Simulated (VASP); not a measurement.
Runs of VASP 6.6.1 on Sb2O. The structure is that of space group P6/mmm (No. 191), or close to it. The cells are those of the table. The cell was generated, and may not be a known phase.

| task | cell | k mesh | cutoff (eV) | gap on the mesh (eV) | pressure (GPa) | relaxed volume (Å³/atom) |
| --- | --- | --- | --- | --- | --- | --- |
| single point | a = 4.892, b = 4.892, c = 2.992 Å, angles 90.0, 90.0, 120.0°, 3 atoms | 6 × 6 × 6 | 520 | none | -0.1 | - |
| relaxation of cell and atoms | relaxed from a = 4.892, b = 4.892, c = 2.992 Å, angles 90.0, 90.0, 120.0°, 3 atoms | 12 × 12 × 16 | 600 | none | -0.1 | 20.67 |
| single point | a = 5.087, b = 5.087, c = 3.234 Å, angles 90.0, 90.0, 120.0°, 3 atoms | 6 × 6 × 6 | 520 | none | -7.7 | - |
| single point | a = 4.869, b = 4.869, c = 3.023 Å, angles 90.0, 90.0, 120.0°, 3 atoms | 12 × 12 × 16 | 520 | none | -0.1 | - |
| relaxation of cell and atoms | relaxed from a = 5.087, b = 5.087, c = 3.234 Å, angles 90.0, 90.0, 120.0°, 3 atoms | 6 × 6 × 6 | 600 | none | 0.3 | (a) |

Alike in all rows: level PBE; potentials or basis VASP PAW PBE potentials, release 64 (Sb, O); no spin polarisation; smearing gaussian 0.1 eV.

Problem. Fill in the values left out.

Solution. (a) 20.56.

Caveats: spin-orbit coupling is left out, which moves the levels of the heavy elements; the cell stands under tension (at least some runs).

A k mesh can miss the band edges, and the runs leave out spin-orbit coupling on Sb.

A gap of «none» marks levels without a gap at the run's occupations.

Wall-clock times with 3 atoms in the input: PBE single point (3 runs), 30 s to 4.7 min each; PBE cell relaxation (2 runs), 3.5 to 8.1 min each. They ran on one MPI rank of virtual AMD Turin. Launch command: `mpirun -np 1 vasp_std > vasp.out`. This isn't a like-for-like benchmark. The hosts were shared, so the times are rough.
